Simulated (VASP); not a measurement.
# Ba2Br in VASP: further runs

Runs on Ba2Br. Level: PBE. Tasks: single point.

All numbers are computed with VASP 6.6.1; they aren't measurements. Logs are shortened: lines on timing, memory, paths and dates and some standing lists are left out, and cuts for length are marked.

## 1. The cell of the first run

The structure is tetragonal, space group P4/mmm (No. 123). Conventional cell: a = 4.723 Å, b = 4.723 Å, c = 6.490 Å, α = 90.00°, β = 90.00°, γ = 90.00°. Ba (site symmetry 4/mmm) has 4 Br at 3.34 Å within 4.4 Å. Ba (site symmetry 4/mmm) has 2 Br at 3.24 Å within 4.3 Å. Br (site symmetry 4/mmm) has 6 Ba at 3.24 to 3.34 Å within 4.3 Å.

## 2. Single point, PBE

Input file INCAR:

```
SYSTEM = Ba2Br
PREC     = Accurate       ! precision mode
ENCUT    = 520            ! plane-wave cutoff, eV
EDIFF    = 1E-7           ! SCF threshold, eV
ISMEAR   = 0              ! smearing method
SIGMA    = 0.1            ! smearing width, eV
LREAL    = .FALSE.        ! projectors in reciprocal space
LASPH    = .TRUE.         ! aspherical terms in the spheres
NELM     = 100            ! most SCF steps
ALGO     = Normal         ! electronic algorithm
ISIF     = 2              ! what is computed and relaxed
LWAVE    = .FALSE.        ! write WAVECAR
LCHARG   = .FALSE.        ! write CHGCAR
GGA      = PE             ! functional
NBANDS   = 20             ! bands
```

Input file KPOINTS:

```
regular mesh
0
G
  4 4 4
  0 0 0
```

Input file POSCAR:

```
Ba2Br
1.0
    4.7230179023      0.0000000000      0.0000000000
    0.0000000000      4.7230179023      0.0000000000
    0.0000000000      0.0000000000      6.4899430173
Ba Br
2 1
Direct
    0.0000000000      0.0000000000      0.0000000000
    0.5000000000      0.5000000000      0.5000000000
    0.5000000000      0.5000000000      0.0000000000
```

Potentials or basis: VASP PAW PBE potentials, release 64 (Ba_sv, Br).

The run is started by

```console
> cat potpaw_PBE.64/Ba_sv/POTCAR potpaw_PBE.64/Br/POTCAR > POTCAR
> mpirun -np 1 vasp_std > vasp.out
```

OUTCAR:

```text
SYSTEM = Ba2Br
   PREC = Accurate
   ENCUT = 520
   EDIFF = 1E-7
   ISMEAR = 0
   LREAL = .FALSE.
   LASPH = .TRUE.
   NELM = 100
   ISIF = 2
   GGA = PE

 ion  position               nearest neighbor table
   1  0.000  0.000  0.000-   3 3.34   3 3.34   3 3.34   3 3.34   2 4.66   2 4.66   2 4.66   2 4.66
                             2 4.66   2 4.66   2 4.66   2 4.66
   2  0.500  0.500  0.500-   3 3.24   3 3.24   1 4.66   1 4.66   1 4.66   1 4.66   1 4.66   1 4.66
                             1 4.66   1 4.66
   3  0.500  0.500  0.000-   2 3.24   2 3.24   1 3.34   1 3.34   1 3.34   1 3.34

  LATTYP: Found a simple tetragonal cell.
 ALAT       =     4.7230179023
 C/A-ratio  =     1.3741093410

  Lattice vectors:

 A1 = (   4.7230179023,   0.0000000000,   0.0000000000)
 A2 = (   0.0000000000,   4.7230179023,   0.0000000000)
 A3 = (   0.0000000000,   0.0000000000,   6.4899430173)

Analysis of symmetry for initial positions (statically):
=====================================================================
 Subroutine PRICEL returns:
 Original cell was already a primitive cell.

 Routine SETGRP: Setting up the symmetry group for a
 simple tetragonal supercell.

 Subroutine GETGRP returns: Found 16 space group operations
 (whereof 16 operations were pure point group operations)
 out of a pool of 16 trial point group operations.

The static configuration has the point symmetry D_4h.

Analysis of symmetry for dynamics (positions and initial velocities):
=====================================================================
 Subroutine PRICEL returns:
 Original cell was already a primitive cell.

 Routine SETGRP: Setting up the symmetry group for a
 simple tetragonal supercell.

 Subroutine GETGRP returns: Found 16 space group operations
 (whereof 16 operations were pure point group operations)
 out of a pool of 16 trial point group operations.

The dynamic configuration has the point symmetry D_4h.

 Subroutine INISYM returns: Found 16 space group operations
 (whereof 16 operations are pure point group operations),
 and found     1 'primitive' translations

----------------------------------------------------------------------------------------

                                     Primitive cell

  volume of cell :     144.7705

  direct lattice vectors                    reciprocal lattice vectors
     4.723017902  0.000000000  0.000000000     0.211729030  0.000000000  0.000000000
     0.000000000  4.723017902  0.000000000     0.000000000  0.211729030  0.000000000
     0.000000000  0.000000000  6.489943017     0.000000000  0.000000000  0.154084558

  length of vectors
     4.723017902  4.723017902  6.489943017     0.211729030  0.211729030  0.154084558

  position of ions in fractional coordinates (direct lattice)
     0.000000000  0.000000000  0.000000000
     0.500000000  0.500000000  0.500000000
     0.500000000  0.500000000  0.000000000

  ion indices of the primitive-cell ions
   primitive index   ion index
                 1           1
                 2           2
                 3           3

----------------------------------------------------------------------------------------

 KPOINTS: regular mesh

Automatic generation of k-mesh.
 Grid dimensions read from file:
 generate k-points for:    4    4    4

 Generating k-lattice:

  Cartesian coordinates                     Fractional coordinates (reciprocal lattice)
     0.052932258  0.000000000  0.000000000     0.250000000  0.000000000  0.000000000
     0.000000000  0.052932258  0.000000000     0.000000000  0.250000000  0.000000000
     0.000000000  0.000000000  0.038521139     0.000000000  0.000000000  0.250000000

  Length of vectors
     0.052932258  0.052932258  0.038521139

  Shift w.r.t. Gamma in fractional coordinates (k-lattice)
     0.000000000  0.000000000  0.000000000

 Subroutine IBZKPT returns following result:
 ===========================================

 Found     18 irreducible k-points:

 Following reciprocal coordinates:
            Coordinates               Weight
  0.000000  0.000000  0.000000      1.000000
  0.250000  0.000000  0.000000      4.000000
  0.500000  0.000000  0.000000      2.000000
  0.250000  0.250000  0.000000      4.000000
  0.500000  0.250000  0.000000      4.000000
  0.500000  0.500000  0.000000      1.000000
[... 10 lines left out ...]
  0.500000  0.250000  0.500000      4.000000
  0.500000  0.500000  0.500000      1.000000
   k-points           NKPTS =     18   k-points in BZ     NKDIM =     18   number of bands    NBANDS=     20
   number of dos      NEDOS =    301   number of ions     NIONS =      3
   total plane-waves  NPLWV =  62208
   dimension x,y,z NGX =    36 NGY =   36 NGZ =   48
   dimension x,y,z NGXF=    72 NGYF=   72 NGZF=   96
   ions per type =               2   1
   NGX,Y,Z   is equivalent  to a cutoff of  12.67, 12.67, 12.30 a.u.
   NGXF,Y,Z  is equivalent  to a cutoff of  25.34, 25.34, 24.59 a.u.
 SYSTEM =  Ba2Br
   PREC   = accura    normal or accurate (medium, high low for compatibility)
   ISTART =      0    job   : 0-new  1-cont  2-samecut
   ICHARG =      2    charge: 1-file 2-atom 10-const
   ISPIN  =      1    spin polarized calculation?
   LNONCOLLINEAR =      F non collinear calculations
   LSORBIT =      F    spin-orbit coupling
   LASPH  =      T    aspherical Exc in radial PAW
   ENCUT  =  520.0 eV  38.22 Ry    6.18 a.u.   8.78  8.78 12.07*2*pi/ulx,y,z
   NELM   =    100;   NELMIN=  2; NELMDL= -5     # of ELM steps
   EDIFF  = 0.1E-06   stopping-criterion for ELM
   LREAL  =      F    real-space projection
   EDIFFG = 0.1E-05   stopping-criterion for IOM
   NSW    =      0    number of steps for IOM
   IBRION =     -1    ionic relax: 0-MD 1-quasi-New 2-CG
   NFREE  =      0    steps in history (QN), initial steepest desc. (CG)
   ISIF   =      2    stress and relaxation
   ISYM   =      2    0-nonsym 1-usesym 2-fastsym
   POTIM  = 0.5000    time-step for ionic-motion
   TEBEG  =    0.0;   TEEND  =   0.0 temperature during run
   PSTRESS=    0.0 pullay stress
   NELECT =      27.0000    total number of electrons
   NUPDOWN=      -1.0000    fix difference up-down
   EMIN   =  10.00;   EMAX   =-10.00  energy-range for DOS
   EFERMI =   0.00;   METHOD = LEGACY
   ISMEAR =     0;   SIGMA  =   0.10  broadening in eV -4-tet -1-fermi 0-gaus
   EFERMI_NEDOS =   21; number of points for ismear=-14 and -15
   IALGO  =     38    algorithm
   IMIX   =      4    mixing-type and parameters
     AMIX     =   0.40;   BMIX     =  1.00
     AMIX_MAG =   1.60;   BMIX_MAG =  1.00
  volume/ion in A,a.u.               =      48.26       325.65
  Fermi-wavevector in a.u.,A,eV,Ry     =   0.935340  1.767536 11.903199  0.874860
  Thomas-Fermi vector in A             =   2.062237
   LORBIT       =      0    0 simple, 1 ext, 2 COOP (PROOUT), +10 PAW based schemes
   GGA     = PE    functional components
   LHFCALC =     F    Hartree Fock is set to
   AEXX    =    0.0000 exact exchange contribution
   IVDW    =     0    specifies the selected vdW correction
   LEPSILON=     F    determine dielectric tensor
   LRPA    =     F    only Hartree local field effects (RPA)
 non-spin polarized calculation
 Gauss-broadening in eV      SIGMA  =   0.10
  energy-cutoff  :      520.00
  volume of cell :      144.77
 maximum number of plane-waves:      3944
 NGX is ok and might be reduce to    36

 number of electron      27.0000002 magnetization

 Free energy of the ion-electron system (eV)
  ---------------------------------------------------
  ext. energy  EPLUGINS =         0.00000000
  ---------------------------------------------------
  free energy    TOTEN  =        -8.36882562 eV

  energy without entropy =       -8.33280467  energy(sigma->0) =       -8.35081515

 E-fermi :   2.7320     XC(G=0):  -7.7809

 val. band max:        2.7025962239   @ k =   0.5000   0.2500   0.2500
 cond. band min:       2.7398209881   @ k =   0.5000   0.2500   0.2500
 fundamental gap:      0.0372247642
 Fermi energy:         2.7320440605

 k-point     1 :       0.0000    0.0000    0.0000
  band No.  band energies     occupation
      1     -26.5480      2.00000
      2     -26.2796      2.00000
      3     -14.7928      2.00000
      4     -11.8478      2.00000
      5     -11.8047      2.00000
      6     -11.8047      2.00000
[... 12 lines left out ...]
     19       4.3589      0.00000
     20       4.8123      0.00000

 k-point     2 :       0.2500    0.0000    0.0000
  band No.  band energies     occupation
      1     -26.5425      2.00000
      2     -26.2771      2.00000
      3     -14.8691      2.00000
      4     -11.7931      2.00000
      5     -11.7743      2.00000
      6     -11.7137      2.00000
[... 12 lines left out ...]
     19       4.5590      0.00000
     20       5.0274      0.00000

 k-point     3 :       0.5000    0.0000    0.0000
  band No.  band energies     occupation
      1     -26.5369      2.00000
      2     -26.2747      2.00000
      3     -14.9422      2.00000
      4     -11.7427      2.00000
      5     -11.6897      2.00000
      6     -11.6419      2.00000
[... 12 lines left out ...]
     19       4.8784      0.00000
     20       4.9079      0.00000

 k-point     4 :       0.2500    0.2500    0.0000
  band No.  band energies     occupation
      1     -26.5377      2.00000
      2     -26.2743      2.00000
      3     -14.8656      2.00000
      4     -11.8976      2.00000
      5     -11.7519      2.00000
      6     -11.6805      2.00000
[... 291 lines left out ...]
 k-point    17 :       0.5000    0.2500    0.5000
  band No.  band energies     occupation
      1     -26.5329      2.00000
      2     -26.2708      2.00000
      3     -14.9685      2.00000
      4     -11.8586      2.00000
      5     -11.8086      2.00000
      6     -11.6778      2.00000
[... 12 lines left out ...]
     19       5.5087      0.00000
     20       5.6764      0.00000

 k-point    18 :       0.5000    0.5000    0.5000
  band No.  band energies     occupation
      1     -26.5288      2.00000
      2     -26.2677      2.00000
      3     -14.8870      2.00000
      4     -11.9690      2.00000
      5     -11.9690      2.00000
      6     -11.6282      2.00000
[... 12 lines left out ...]
     19       4.8741      0.00000
     20       5.7233      0.00000

------------------------ aborting loop because EDIFF is reached ----------------------------------------

  FORCE on cell =-STRESS in cart. coord.  units (eV):
  Direction    XX          YY          ZZ          XY          YZ          ZX
  --------------------------------------------------------------------------------------
  -------------------------------------------------------------------------------------
  Total        0.4055092      0.4055092      0.6067937      0.0000000     -0.0000000      0.0000000
  in kB        4.4877763      4.4877763      6.7153949      0.0000000     -0.0000000      0.0000000
  external PRESSURE =       5.2303159 kB  Pullay stress =       0.0000000 kB

 VOLUME and BASIS-vectors are now :
 -----------------------------------------------------------------------------
  energy-cutoff  :      520.00
  volume of cell :      144.77
      direct lattice vectors                 reciprocal lattice vectors
     4.723017902  0.000000000  0.000000000     0.211729030  0.000000000  0.000000000
     0.000000000  4.723017902  0.000000000     0.000000000  0.211729030  0.000000000
     0.000000000  0.000000000  6.489943017     0.000000000  0.000000000  0.154084558

 POSITION                                       TOTAL-FORCE (eV/Angst)
 -----------------------------------------------------------------------------------
      0.00000      0.00000      0.00000         0.000000      0.000000      0.000000
      2.36151      2.36151      3.24497         0.000000      0.000000      0.000000
      2.36151      2.36151      0.00000         0.000000      0.000000      0.000000
 -----------------------------------------------------------------------------------
    total drift:                                0.000000      0.000000     -0.000000

  FREE ENERGIE OF THE ION-ELECTRON SYSTEM (eV)
  ---------------------------------------------------
  free  energy   TOTEN  =        -8.3688256191 eV

  energy  without entropy=       -8.3328046732  energy(sigma->0) =       -8.35081515
```

Wall time 19 s (1 thread of Intel Xeon 6975P-C (Granite Rapids), shared host); peak memory 0.25 GiB.

Results:

* Free energy: -8.3688 eV
* Pressure: 0.5 GPa
* Band gap on the k mesh: zero (an odd number of electrons rules out a gap without spin polarisation)

Caveat: spin-orbit coupling is left out, which moves the levels of the heavy elements.

## 3. Single point, PBE

Input file INCAR:

```
SYSTEM = Ba2Br
PREC = Accurate ; ENCUT = 520
EDIFF = 1E-7 ; ISMEAR = 0
SIGMA = 0.1 ; LREAL = .False.
LASPH = .True. ; NELM = 100
ALGO = Normal ; ISIF = 2
LWAVE = .False. ; LCHARG = .False.
GGA = PE ; NBANDS = 36
```

Input file KPOINTS:

```
Automatic mesh
0
Gamma
  4 4 2
  0 0 0
```

Input file POSCAR:

```
Ba2Br
1.0
    6.6793559728      0.0000000000      0.0000000000
    0.0000000000      6.6793559728      0.0000000000
    0.0000000000      0.0000000000      6.4899430173
Ba Br
4 2
Direct
    0.0000000000      0.0000000000      0.0000000000
    0.5000000000      0.5000000000      0.0000000000
    0.0000000000      0.5000000000      0.5006327945
    0.5000000000      0.0000000000      0.4993672055
    0.0000000000      0.5000000000      1.0006981933
    0.5000000000      0.0000000000     -0.0006981933
```

Potentials or basis: VASP PAW PBE potentials, release 64 (Ba_sv, Br).

The run is started by

```console
> cat potpaw_PBE.64/Ba_sv/POTCAR potpaw_PBE.64/Br/POTCAR > POTCAR
> mpirun -np 1 vasp_std > vasp.out
```

Run time: 68 s. Hardware: 1 thread of Intel Xeon 6975P-C (Granite Rapids), shared host; peak memory 0.39 GiB.

It converged, with:

* Free energy: -16.8091 eV
* Pressure: 0.3 GPa
* Largest force: 0.004 eV/Å
* Band gap on the k mesh: zero (bands 27 and 28 overlap by 1.04 eV)

Forces in eV/Å, atoms in the order of the input:
```
Ba   0.000  0.000  0.000
Ba   0.000  0.000  0.000
Ba   0.000  0.000 -0.004
Ba   0.000  0.000  0.004
Br   0.000  0.000 -0.003
Br   0.000  0.000  0.003
```

Stress tensor (GPa, compression positive):
```
0.27 0.00 0.00
0.00 0.27 0.00
0.00 0.00 0.39
```

Levels at points of the mesh, in eV from the Fermi level:
```
           k point  band 24  band 25  band 26  band 27  band 28  band 29  band 30  band 31
(0.00, 0.00, 0.00)    -5.21    -2.18    -0.79    -0.71    -0.64    -0.64     0.95     0.98
(0.50, 0.00, 0.00)    -5.29    -1.07    -1.07    -0.01    -0.01     0.57     0.57     0.61
(0.50, 0.50, 0.00)    -5.34    -0.28    -0.28    -0.18    -0.18     0.19     0.19     1.34
(0.00, 0.00, 0.50)    -5.32    -1.29    -0.45    -0.18     0.02     0.04     0.04     0.56
(0.50, 0.00, 0.50)    -5.47    -0.44    -0.44     0.28     0.28     0.45     0.45     1.03
(0.50, 0.50, 0.50)    -5.88    -0.46    -0.46     0.31     0.31     0.54     0.54     1.30
```

Caveat: the k points lie up to 0.48 Å⁻¹ apart, too coarse for converged energies and pressures of a metal; spin-orbit coupling is left out, which moves the levels of the heavy elements.

The gap in the log of VASP goes by the Fermi energy; the results here count the filled bands.